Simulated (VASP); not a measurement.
# CdSiN2 (P3m1) in VASP: further runs, part 2 of 2

VASP 6.6.1.

**4. Single point, PBE (strain +1.5%)**

Contents of INCAR:

```
SYSTEM = CdSiN2
PREC     = Accurate       ! precision mode
ENCUT    = 600            ! plane-wave cutoff, eV
EDIFF    = 1E-6           ! SCF threshold, eV
ISMEAR   = -1             ! smearing method
SIGMA    = 0.02           ! smearing width, eV
LREAL    = .False.        ! projectors in reciprocal space
LASPH    = .True.         ! aspherical terms in the spheres
NELM     = 120            ! most SCF steps
ALGO     = Normal         ! electronic algorithm
ISIF     = 2              ! what is computed and relaxed
LWAVE    = .False.        ! write WAVECAR
LCHARG   = .True.         ! write CHGCAR
GGA      = PE             ! functional
LELF     = .True.         ! ELF
LVHAR    = .True.       
NBANDS   = 21             ! bands
GGA_COMPAT= .False.
```

Contents of KPOINTS:

```
Automatic mesh
0
Gamma
  12 12 4
  0 0 0
```

Contents of POSCAR:

```
CdSiN2
1.0
    3.1640829258      0.0000000000      0.0000000000
   -1.5820414629      2.7401761935      0.0000000000
    0.0000000000      0.0000000000      5.8307572186
Cd Si N
1 1 2
Direct
    0.3333333333      0.6666666667      0.0069028054
    0.6666666667      0.3333333333      0.5254586258
    0.3333333333      0.6666666667      0.4120683588
    0.6666666667      0.3333333333      0.8055702100
```

Run with:

```bash
$ cat potpaw_PBE.64/Cd/POTCAR potpaw_PBE.64/Si/POTCAR potpaw_PBE.64/N/POTCAR > POTCAR
$ mpirun -np 1 vasp_std > vasp.out
```

Wall time 2.8 min (1 thread of Intel Xeon 8259CL, shared host); peak memory 0.24 GiB.

It converged, with:

* Free energy: -23.0760 eV
* Pressure: -1.0 GPa
* Largest force: 0.312 eV/Å
* Band gap on the k mesh: zero (filled and empty bands touch)

Forces on the atoms (eV/Å):
```
Cd   0.000  0.000  0.279
Si   0.000  0.000 -0.312
N    0.000  0.000 -0.086
N    0.000  0.000  0.119
```

Stress tensor (GPa, compression positive):
```
-0.89  0.00  0.00
 0.00 -0.89  0.00
 0.00  0.00 -1.18
```

Levels at points of the mesh, in eV from the Fermi level:
```tsv
k point	band 11	band 12	band 13	band 14	band 15	band 16
(0.00, 0.00, 0.00)	-2.68	-0.53	-0.03	-0.03	2.41	6.22
(0.50, 0.00, 0.00)	-4.02	-3.39	-0.66	1.52	3.90	4.72
(0.00, 0.00, 0.50)	-3.87	-0.11	-0.11	0.98	2.12	5.96
(0.50, 0.00, 0.50)	-3.59	-2.75	-0.90	1.29	3.19	4.41
```

Caveat: the cell differs from its parent crystal (strain +1.5%); semilocal functionals underestimate gaps, and a narrow one can read as zero.

**5. Single point, PBE (epitaxial xy strain +4.0%)**

Contents of INCAR:

```
PREC = Accurate
ENCUT = 600
EDIFF = 1E-6
ISMEAR = -1
SIGMA = 0.02
LREAL = F
LASPH = T
NELM = 120
ALGO = Normal
ISIF = 2
LWAVE = F
LCHARG = F
GGA = PE
NBANDS = 21
GGA_COMPAT = F
```

Contents of KPOINTS:

```
Automatic mesh
0
Gamma
  12 12 4
```

Contents of POSCAR:

```
CdSiN2
1.0
    3.2420160028      0.0000000000      0.0000000000
   -1.6210080014      2.8076682179      0.0000000000
    0.0000000000      0.0000000000      5.6473596536
Cd Si N
1 1 2
Direct
    0.3333333333      0.6666666667      0.0043808682
    0.6666666667      0.3333333333      0.5228242740
    0.3333333333      0.6666666667      0.4114422622
    0.6666666667      0.3333333333      0.8113525956
```

Run with:

```bash
$ cat potpaw_PBE.64/Cd/POTCAR potpaw_PBE.64/Si/POTCAR potpaw_PBE.64/N/POTCAR > POTCAR
$ mpirun -np 1 vasp_std > vasp.out
```

It took 2.6 min on 1 thread of Intel Xeon 8259CL, shared host; peak memory 0.25 GiB.

The run converged. Its results:

| Item | Value |
| --- | --- |
| Free energy | -23.0134 eV |
| Pressure | -1.5 GPa |
| Largest force | 0.365 eV/Å |
| Band gap on the k mesh | zero (filled and empty bands touch) |

Forces on the atoms (eV/Å):
```
Cd   0.000  0.000  0.230
Si   0.000  0.000 -0.365
N    0.000  0.000 -0.044
N    0.000  0.000  0.179
```

Stress tensor (GPa, compression positive):
```
-5.09  0.00  0.00
 0.00 -5.09  0.00
 0.00  0.00  5.65
```

Levels at points of the mesh, in eV from the Fermi level:
```csv
k point,band 11,band 12,band 13,band 14,band 15,band 16
"(0.00, 0.00, 0.00)",-2.32,-0.42,-0.02,-0.02,2.63,5.95
"(0.50, 0.00, 0.00)",-3.77,-3.21,-0.63,1.46,4.27,5.11
"(0.00, 0.00, 0.50)",-3.74,-0.14,-0.14,0.62,2.80,5.98
"(0.50, 0.00, 0.50)",-3.34,-2.35,-0.94,1.28,3.58,4.80
```

Caveat: the cell differs from its parent crystal (epitaxial xy strain +4.0%); the stress differs along the axes, from -5 to 6 GPa; semilocal functionals underestimate gaps, and a narrow one can read as zero.

**6. Single point, PBE (strain +3.0%)**

Contents of INCAR:

```
SYSTEM = CdSiN2
ALGO     = Normal         ! electronic algorithm
EDIFF    = 1E-6           ! SCF threshold, eV
ENCUT    = 600            ! plane-wave cutoff, eV
GGA      = PE             ! functional
GGA_COMPAT= .FALSE.      
ISIF     = 2              ! what is computed and relaxed
ISMEAR   = -1             ! smearing method
LASPH    = .TRUE.         ! aspherical terms in the spheres
LCHARG   = .FALSE.        ! write CHGCAR
LREAL    = .FALSE.        ! projectors in reciprocal space
LWAVE    = .FALSE.        ! write WAVECAR
NBANDS   = 21             ! bands
NELM     = 120            ! most SCF steps
PREC     = Accurate       ! precision mode
SIGMA    = 0.02           ! smearing width, eV
```

Contents of KPOINTS:

```
k-points
0
G
  12 12 4
  0 0 0
```

Contents of POSCAR:

```
CdSiN2
1.0
    3.2108427720      0.0000000000      0.0000000000
   -1.6054213860      2.7806714081      0.0000000000
    0.0000000000      0.0000000000      5.9169260444
Cd Si N
1 1 2
Direct
    0.3333333333      0.6666666667      0.0021885187
    0.6666666667      0.3333333333      0.5274362837
    0.3333333333      0.6666666667      0.4149164914
    0.6666666667      0.3333333333      0.8054587063
```

Potentials or basis: VASP PAW PBE potentials, release 64 (Cd, Si, N).

Run with:

```bash
$ cat potpaw_PBE.64/Cd/POTCAR potpaw_PBE.64/Si/POTCAR potpaw_PBE.64/N/POTCAR > POTCAR
$ mpirun -np 1 vasp_std > vasp.out
```

Wall time 2.4 min (1 thread of Intel Xeon 8259CL, shared host); peak memory 0.25 GiB.

Results (log left out):

* Free energy: -23.0159 eV
* Pressure: -5.9 GPa
* Largest force: 0.311 eV/Å
* Band gap on the k mesh: zero (filled and empty bands touch)

Forces on the atoms (eV/Å):
```
Cd   0.000  0.000  0.274
Si   0.000  0.000 -0.311
N    0.000  0.000 -0.091
N    0.000  0.000  0.128
```

Stress tensor (GPa, compression positive):
```
-5.47  0.00  0.00
 0.00 -5.47  0.00
 0.00  0.00 -6.81
```

Levels at points of the mesh, in eV from the Fermi level:
```csv
k point,band 9,band 10,band 11,band 12,band 13,band 14,band 15,band 16,band 17,band 18
"(0.00, 0.00, 0.00)",-3.67,-3.67,-2.53,-0.66,-0.03,-0.03,2.26,6.15,6.15,6.26
"(0.50, 0.00, 0.00)",-4.89,-4.86,-3.87,-3.17,-0.64,1.60,3.81,4.66,6.42,7.88
"(0.00, 0.00, 0.50)",-4.96,-3.62,-3.62,-0.10,-0.10,0.85,1.99,5.82,6.19,6.19
"(0.50, 0.00, 0.50)",-4.91,-4.73,-3.51,-2.51,-0.85,1.32,3.25,4.22,6.55,8.78
```

Caveat: the cell differs from its parent crystal (strain +3.0%); the cell stands under tension; semilocal functionals underestimate gaps, and a narrow one can read as zero.

**7. Overview**

```tsv
cell	gap on the mesh (eV)	pressure (GPa)	largest force (eV/Å)
a = 3.117, b = 3.117, c = 5.687 Å, angles 90.0, 90.0, 120.0°, 4 atoms, atomic positions A	none	7.5	0.33
a = 3.117, b = 3.117, c = 5.745 Å, angles 90.0, 90.0, 120.0°, 4 atoms, atomic positions B	none	5.5	0.32
a = 3.164, b = 3.164, c = 5.831 Å, angles 90.0, 90.0, 120.0°, 4 atoms, atomic positions C	none	-1.0	0.31
a = 3.242, b = 3.242, c = 5.647 Å, angles 90.0, 90.0, 120.0°, 4 atoms, atomic positions D	none	-1.5	0.37
a = 3.211, b = 3.211, c = 5.917 Å, angles 90.0, 90.0, 120.0°, 4 atoms, atomic positions E	none	-5.9	0.31
```

Alike in all rows: task single point; level PBE; potentials or basis VASP PAW PBE potentials, release 64 (Cd, Si, N); no spin polarisation; k mesh 12 × 12 × 4; cutoff (eV) 600; smearing fermi-dirac 0.02 eV.

Caveats: semilocal functionals underestimate gaps, and a narrow one can read as zero; the cell stands under pressure (at least some runs); the stress differs along the axes, from -5 to 6 GPa (at least some runs); the cell stands under tension (at least some runs).

Total energies depend on the potentials used, so only differences within one code and one set of settings carry meaning.
